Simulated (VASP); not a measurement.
# Si (Fd-3m) in VASP: single point with PBE

Aim: the single point of Si with PBE.

Everything below comes from runs of VASP 6.6.1. Logs are shortened: lines on timing, memory, paths and dates and some standing lists are left out, and cuts for length are marked.

## Step 1: The cell of the first run

Symmetry: Fd-3m, No. 227, cubic system. The conventional cell has a = 5.470 Å, b = 5.470 Å, c = 5.470 Å, α = 90.00°, β = 90.00°, γ = 90.00°. Within 3.1 Å of Si (site symmetry -43m) lie 4 Si at 2.37 Å.

## Step 2: Single point, PBE

Contents of INCAR:

```
SYSTEM = Si
PREC = Accurate
ENCUT = 520
EDIFF = 1E-7
ISMEAR = 0
SIGMA = 0.01
LREAL = Auto
LASPH = .TRUE.
NELM = 60
ALGO = Normal
ISIF = 2
LWAVE = .FALSE.
LCHARG = .FALSE.
GGA = PE
NBANDS = 141
LUSENCCL = .FALSE.
```

Contents of KPOINTS:

```
Automatic mesh
0
G
  2 2 2
  0 0 0
```

Contents of POSCAR:

```
Si
1.0
    8.2051406440      0.0000000000      8.2051406440
    8.2051406440      8.2051406440      0.0000000000
    0.0000000000      8.2051406440      8.2051406440
Si
54
Direct
    0.2500000000      0.2500000000      0.2500000000
    0.2500000000      0.5833333333      0.2500000000
    0.2500000000      0.9166666667      0.2500000000
    0.5833333333      0.2500000000      0.2500000000
    0.5833333333      0.5833333333      0.2500000000
    0.5833333333      0.9166666667      0.2500000000
    0.9166666667      0.2500000000      0.2500000000
    0.9166666667      0.5833333333      0.2500000000
    0.9166666667      0.9166666667      0.2500000000
    0.2500000000      0.2500000000      0.5833333333
    0.2500000000      0.5833333333      0.5833333333
    0.2500000000      0.9166666667      0.5833333333
    0.5833333333      0.2500000000      0.5833333333
    0.5833333333      0.5833333333      0.5833333333
    0.5833333333      0.9166666667      0.5833333333
    0.9166666667      0.2500000000      0.5833333333
    0.9166666667      0.5833333333      0.5833333333
    0.9166666667      0.9166666667      0.5833333333
    0.2500000000      0.2500000000      0.9166666667
    0.2500000000      0.5833333333      0.9166666667
    0.2500000000      0.9166666667      0.9166666667
    0.5833333333      0.2500000000      0.9166666667
    0.5833333333      0.5833333333      0.9166666667
    0.5833333333      0.9166666667      0.9166666667
    0.9166666667      0.2500000000      0.9166666667
    0.9166666667      0.5833333333      0.9166666667
    0.9166666667      0.9166666667      0.9166666667
    0.1666666667      0.1666666667      0.1666666667
    0.1666666667      0.5000000000      0.1666666667
    0.1666666667      0.8333333333      0.1666666667
    0.5000000000      0.1666666667      0.1666666667
    0.5000000000      0.5000000000      0.1666666667
    0.5000000000      0.8333333333      0.1666666667
    0.8333333333      0.1666666667      0.1666666667
    0.8333333333      0.5000000000      0.1666666667
    0.8333333333      0.8333333333      0.1666666667
    0.1666666667      0.1666666667      0.5000000000
    0.1666666667      0.5000000000      0.5000000000
    0.1666666667      0.8333333333      0.5000000000
    0.5000000000      0.1666666667      0.5000000000
    0.5000000000      0.5000000000      0.5000000000
    0.5000000000      0.8333333333      0.5000000000
    0.8333333333      0.1666666667      0.5000000000
    0.8333333333      0.5000000000      0.5000000000
    0.8333333333      0.8333333333      0.5000000000
    0.1666666667      0.1666666667      0.8333333333
    0.1666666667      0.5000000000      0.8333333333
    0.1666666667      0.8333333333      0.8333333333
    0.5000000000      0.1666666667      0.8333333333
    0.5000000000      0.5000000000      0.8333333333
    0.5000000000      0.8333333333      0.8333333333
    0.8333333333      0.1666666667      0.8333333333
    0.8333333333      0.5000000000      0.8333333333
    0.8333333333      0.8333333333      0.8333333333
```

Potentials or basis: VASP PAW PBE potentials, release 64 (Si).

On the command line:

```console
$ cat potpaw_PBE.64/Si/POTCAR > POTCAR
$ mpirun -np 1 vasp_std > vasp.out
```

OUTCAR:

```text
SYSTEM = Si
   PREC = Accurate
   ENCUT = 520
   EDIFF = 1E-7
   ISMEAR = 0
   LREAL = Auto
   LASPH = .TRUE.
   NELM = 60
   ISIF = 2
   GGA = PE

 ion  position               nearest neighbor table
   1  0.250  0.250  0.250-  28 2.37  29 2.37  31 2.37  37 2.37
   2  0.250  0.583  0.250-  29 2.37  30 2.37  32 2.37  38 2.37
   3  0.250  0.917  0.250-  28 2.37  30 2.37  33 2.37  39 2.37
   4  0.583  0.250  0.250-  31 2.37  32 2.37  34 2.37  40 2.37
   5  0.583  0.583  0.250-  32 2.37  33 2.37  35 2.37  41 2.37
   6  0.583  0.917  0.250-  31 2.37  33 2.37  36 2.37  42 2.37
[... 54 lines left out ...]
 A1 = (   8.2051406440,   0.0000000000,   8.2051406440)
 A2 = (   8.2051406440,   8.2051406440,   0.0000000000)
 A3 = (   0.0000000000,   8.2051406440,   8.2051406440)

Analysis of symmetry for initial positions (statically):
=====================================================================
 Subroutine PRICEL returns following result:

  LATTYP: Found a face centered cubic cell.
 ALAT       =     5.4700937621

  Lattice vectors:

 A1 = (   2.7350468811,   0.0000000000,   2.7350468811)
 A2 = (   2.7350468811,   2.7350468811,   0.0000000000)
 A3 = (   0.0000000000,   2.7350468811,   2.7350468811)

  27 primitive cells build up your supercell.

 Routine SETGRP: Setting up the symmetry group for a
 face centered cubic supercell.

 Subroutine GETGRP returns: Found 48 space group operations
 (whereof 24 operations were pure point group operations)
 out of a pool of 48 trial point group operations.

The static configuration has the point symmetry T_d .
 The point group associated with its full space group is O_h .

Analysis of symmetry for dynamics (positions and initial velocities):
=====================================================================
 Subroutine PRICEL returns following result:

  LATTYP: Found a face centered cubic cell.
 ALAT       =     5.4700937621

  Lattice vectors:

 A1 = (   2.7350468811,   0.0000000000,   2.7350468811)
 A2 = (   2.7350468811,   2.7350468811,   0.0000000000)
 A3 = (   0.0000000000,   2.7350468811,   2.7350468811)

  27 primitive cells build up your supercell.

 Routine SETGRP: Setting up the symmetry group for a
 face centered cubic supercell.

 Subroutine GETGRP returns: Found 48 space group operations
 (whereof 24 operations were pure point group operations)
 out of a pool of 48 trial point group operations.

The dynamic configuration has the point symmetry T_d .
 The point group associated with its full space group is O_h .

 Subroutine INISYM returns: Found 48 space group operations
 (whereof 24 operations are pure point group operations),
[... 82 lines left out ...]
   POTIM  = 0.5000    time-step for ionic-motion
   TEBEG  =    0.0;   TEEND  =   0.0 temperature during run
   PSTRESS=    0.0 pullay stress
   NELECT =     216.0000    total number of electrons
   NUPDOWN=      -1.0000    fix difference up-down
   EMIN   =  10.00;   EMAX   =-10.00  energy-range for DOS
   EFERMI =   0.00;   METHOD = LEGACY
   ISMEAR =     0;   SIGMA  =   0.01  broadening in eV -4-tet -1-fermi 0-gaus
   EFERMI_NEDOS =   21; number of points for ismear=-14 and -15
   IALGO  =     38    algorithm
   IMIX   =      4    mixing-type and parameters
     AMIX     =   0.40;   BMIX     =  1.00
     AMIX_MAG =   1.60;   BMIX_MAG =  1.00
  volume/ion in A,a.u.               =      20.46       138.07
  Fermi-wavevector in a.u.,A,eV,Ry     =   0.950160  1.795542 12.283393  0.902804
  Thomas-Fermi vector in A             =   2.078511
   LORBIT       =      0    0 simple, 1 ext, 2 COOP (PROOUT), +10 PAW based schemes
   GGA     = PE    functional components
   LHFCALC =     F    Hartree Fock is set to
   AEXX    =    0.0000 exact exchange contribution
   IVDW    =     0    specifies the selected vdW correction
   LEPSILON=     F    determine dielectric tensor
   LRPA    =     F    only Hartree local field effects (RPA)
 non-spin polarized calculation
 Gauss-broadening in eV      SIGMA  =   0.01
  energy-cutoff  :      520.00
  volume of cell :     1104.81
 maximum number of plane-waves:     29794
 NGX is ok and might be reduce to    90

 number of electron     216.0000022 magnetization

 Free energy of the ion-electron system (eV)
  ---------------------------------------------------
  ext. energy  EPLUGINS =         0.00000000
  ---------------------------------------------------
  free energy    TOTEN  =      -292.33287124 eV

  energy without entropy =     -292.33287124  energy(sigma->0) =     -292.33287124

 E-fermi :   5.7052     XC(G=0):  -9.3195

 val. band max:        5.6166398515   @ k =   0.0000   0.0000   0.0000
 cond. band min:       6.3665463438   @ k =   0.5000   0.5000   0.0000
 fundamental gap:      0.7499064923
 Fermi energy:         5.7051578836

 k-point     1 :       0.0000    0.0000    0.0000
  band No.  band energies     occupation
      1      -6.1948      2.00000
      2      -4.8454      2.00000
      3      -4.8454      2.00000
      4      -4.8454      2.00000
      5      -4.8454      2.00000
      6      -4.8454      2.00000
[... 358 lines left out ...]
    119       7.6535      0.00000
    120       7.6535      0.00000
 [bands above 120 left out]

------------------------ aborting loop because EDIFF is reached ----------------------------------------

  FORCE on cell =-STRESS in cart. coord.  units (eV):
  Direction    XX          YY          ZZ          XY          YZ          ZX
  --------------------------------------------------------------------------------------
  -------------------------------------------------------------------------------------
  Total        0.0411290      0.0411290      0.0411290     -0.0000000      0.0000000     -0.0000000
  in kB        0.0596445      0.0596445      0.0596445     -0.0000000      0.0000000     -0.0000000
  external PRESSURE =       0.0596445 kB  Pullay stress =       0.0000000 kB

 VOLUME and BASIS-vectors are now :
 -----------------------------------------------------------------------------
  energy-cutoff  :      520.00
  volume of cell :     1104.81
      direct lattice vectors                 reciprocal lattice vectors
     8.205140644  0.000000000  8.205140644     0.060937408 -0.060937408  0.060937408
     8.205140644  8.205140644  0.000000000     0.060937408  0.060937408 -0.060937408
     0.000000000  8.205140644  8.205140644    -0.060937408  0.060937408  0.060937408

 POSITION                                       TOTAL-FORCE (eV/Angst)
 -----------------------------------------------------------------------------------
      4.10257      4.10257      4.10257        -0.000000      0.000000     -0.000000
      6.83762      6.83762      4.10257        -0.000000     -0.000000     -0.000000
      9.57266      9.57266      4.10257        -0.000000      0.000000     -0.000000
      6.83762      4.10257      6.83762        -0.000000      0.000000     -0.000000
      9.57266      6.83762      6.83762        -0.000000      0.000000     -0.000000
     12.30771      9.57266      6.83762        -0.000000      0.000000     -0.000000
[... 46 lines left out ...]
     10.94019     10.94019     13.67523         0.000000     -0.000000      0.000000
     13.67523     13.67523     13.67523         0.000000     -0.000000      0.000000
 -----------------------------------------------------------------------------------
    total drift:                                0.000001      0.000001      0.000001

  FREE ENERGIE OF THE ION-ELECTRON SYSTEM (eV)
  ---------------------------------------------------
  free  energy   TOTEN  =      -292.3328712402 eV

  energy  without entropy=     -292.3328712402  energy(sigma->0) =     -292.33287124
```

It took 1.8 min on 1 × NVIDIA H100 80GB with 1 thread of AMD EPYC 7R13 (Zen 3), shared host; peak memory 1.9 GiB.

What came out:

| Item | Value |
| --- | --- |
| Free energy | -292.3329 eV |
| Pressure | 0.0 GPa |
| Band gap on the k mesh | 0.75 eV |

A k mesh can miss the band edges.
